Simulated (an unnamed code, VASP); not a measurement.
**TaN: VASP beside the unnamed code**

INCAR

```
SYSTEM = TaN
  ALGO = Normal
  EDIFF = 1E-6
  ENCUT = 700
  GGA = CA
  GGA_COMPAT = .FALSE.
  ISIF = 2
  ISMEAR = 0
  ISPIN = 2
  LASPH = .TRUE.
  LCHARG = .FALSE.
  LDAU = .TRUE.
  LDAUJ = 0 0
  LDAUL = 2 -1
  LDAUPRINT = 1
  LDAUTYPE = 2
  LDAUU = 4 0
  LMAXMIX = 4
  LORBIT = 11
  LREAL = .FALSE.
  LWAVE = .FALSE.
  MAGMOM = 0 0 0 0 0 0
  NBANDS = 40
  NELM = 200
  PREC = Accurate
  SIGMA = 0.05
```

File KPOINTS:

```
k-points
0
G
  4 4 7
  0 0 0
```

File POSCAR:

```
TaN
1.0
    5.1850002000      0.0000000000      0.0000000000
   -2.5925001000      4.4903418900      0.0000000000
    0.0000000000      0.0000000000      2.9080005300
Ta N
3 3
Direct
    0.0000000000      0.0000000000      0.0000000000
    0.3333333333      0.6666666667      0.5000000000
    0.6666666667      0.3333333333      0.5000000000
    0.5000000000      0.0000000000      0.0000000000
    0.5000000000      0.5000000000      0.0000000000
    0.0000000000      0.5000000000      0.0000000000
```

Input for the unnamed code:

```yaml
crystal:
  lattice:
    - [5.1850002, 0.0, 0.0]
    - [-2.5925001, 4.49034189, 0.0]
    - [0.0, 0.0, 2.90800053]
  atoms:
    - { symbol: Ta, position: [0.0, 0.0, 0.0], spin: 3.0 }
    - { symbol: Ta, position: [0.3333333333, 0.6666666667, 0.5], spin: 3.0 }
    - { symbol: Ta, position: [0.6666666667, 0.3333333333, 0.5], spin: 3.0 }
    - { symbol: "N", position: [0.5, 0.0, 0.0] }
    - { symbol: "N", position: [0.5, 0.5, 0.0] }
    - { symbol: "N", position: [0.0, 0.5, 0.0] }
basis:
  ecutwfc: 420
  ecutrho_ratio: 4
kpoints:
  mp_grid: { grid: [4, 4, 7] }
hamiltonian:
  xc: lda
  hubbard:
    sites:
      - { site: 0, l: d, u_eff: 4.0, starting_ns: [{ spin: up, occupation_matrix: s0up }, { spin: down, occupation_matrix: s0down }] }
      - { site: 1, l: d, u_eff: 4.0, starting_ns: [{ spin: up, occupation_matrix: s1up }, { spin: down, occupation_matrix: s1down }] }
      - { site: 2, l: d, u_eff: 4.0, starting_ns: [{ spin: up, occupation_matrix: s2up }, { spin: down, occupation_matrix: s2down }] }
    occupation_matrices:
      s0up:
        matrix:
          - [0.76558, -0.24995, 0.07893, 0.25965, -0.12762]
          - [-0.24995, 0.51302, -0.21635, 0.34055, -0.00616]
          - [0.07893, -0.21635, 0.29283, -0.05256, 0.3591]
          - [0.25965, 0.34055, -0.05256, 0.63668, 0.13926]
          - [-0.12762, -0.00616, 0.3591, 0.13926, 0.7419]
      s0down:
        matrix:
          - [0.02, 0.0, 0.0, 0.0, 0.0]
          - [0.0, 0.02, 0.0, 0.0, 0.0]
          - [0.0, 0.0, 0.02, 0.0, 0.0]
          - [0.0, 0.0, 0.0, 0.02, 0.0]
          - [0.0, 0.0, 0.0, 0.0, 0.02]
      s1up:
        matrix:
          - [0.76558, -0.24995, 0.07893, 0.25965, -0.12762]
          - [-0.24995, 0.51302, -0.21635, 0.34055, -0.00616]
          - [0.07893, -0.21635, 0.29283, -0.05256, 0.3591]
          - [0.25965, 0.34055, -0.05256, 0.63668, 0.13926]
          - [-0.12762, -0.00616, 0.3591, 0.13926, 0.7419]
      s1down:
        matrix:
          - [0.02, 0.0, 0.0, 0.0, 0.0]
          - [0.0, 0.02, 0.0, 0.0, 0.0]
          - [0.0, 0.0, 0.02, 0.0, 0.0]
          - [0.0, 0.0, 0.0, 0.02, 0.0]
          - [0.0, 0.0, 0.0, 0.0, 0.02]
      s2up:
        matrix:
          - [0.76558, -0.24995, 0.07893, 0.25965, -0.12762]
          - [-0.24995, 0.51302, -0.21635, 0.34055, -0.00616]
          - [0.07893, -0.21635, 0.29283, -0.05256, 0.3591]
          - [0.25965, 0.34055, -0.05256, 0.63668, 0.13926]
          - [-0.12762, -0.00616, 0.3591, 0.13926, 0.7419]
      s2down:
        matrix:
          - [0.02, 0.0, 0.0, 0.0, 0.0]
          - [0.0, 0.02, 0.0, 0.0, 0.0]
          - [0.0, 0.0, 0.02, 0.0, 0.0]
          - [0.0, 0.0, 0.0, 0.02, 0.0]
          - [0.0, 0.0, 0.0, 0.0, 0.02]
    ns_hold: until_converged
scf:
  occupations: { method: gaussian, width: 0.05 }
  lower_state_search: "off"
  max_iter: 150
output:
  forces: true
  stress: true
  eigenvalues: true
  populations: true
  hubbard: { sites: [{ site: 0, l: d }, { site: 1, l: d }, { site: 2, l: d }] }
magnetization:
  spin_polarized: true
```

Alike in both runs: task single point; functional LDA; k mesh 4 × 4 × 7; occupations gaussian, width 0.05 eV; collinear spin; Hubbard terms Ta d U = 4.0 eV.

```csv
,VASP,unnamed code
version,VASP 6.6.1,unnamed code
potentials or method,"VASP PAW LDA potentials, release 64 (Ta_sv_GW, N)","scalar-relativistic, plane waves, PAW"
plane-wave cutoff (eV),700,420
valence electrons in the cell,54,54
```

```tsv
	VASP	unnamed code	unnamed code less VASP
gap on the k mesh at the Fermi level (eV)	none	none	-
pressure (GPa)	8.6	-1.2	-9.82
traceless stress, the component that is largest in VASP (GPa)	1.18	-3.45	-4.625
```

LDA's correlation is that of Perdew and Zunger in VASP and of Perdew and Wang (1992) in the unnamed code. The programs project onto different local orbitals, so the same U acts differently, and such runs can settle in different states. A gap of «none» marks a metal or a gap that the smearing closes. The unnamed code's warnings: filled band counts differ across k points, seeded moment not kept, specified occupation not kept, symmetry narrowed by occupation matrices.

Spin-orbit coupling is off throughout.

How long it took:

- unnamed code: 11 s of wall time on 4 threads of an Intel Xeon 6975P-C (Granite Rapids), started by `dft run input.yaml --threads 4 --pin off --max-ram 6144MiB --backend cpu --events-out ev --progress --plain --runs-dir out`.

Each run was timed once on a shared host, so it is rough. A time includes anything else that the run computed. The unnamed code was a development build. These times show the scale of the cost.
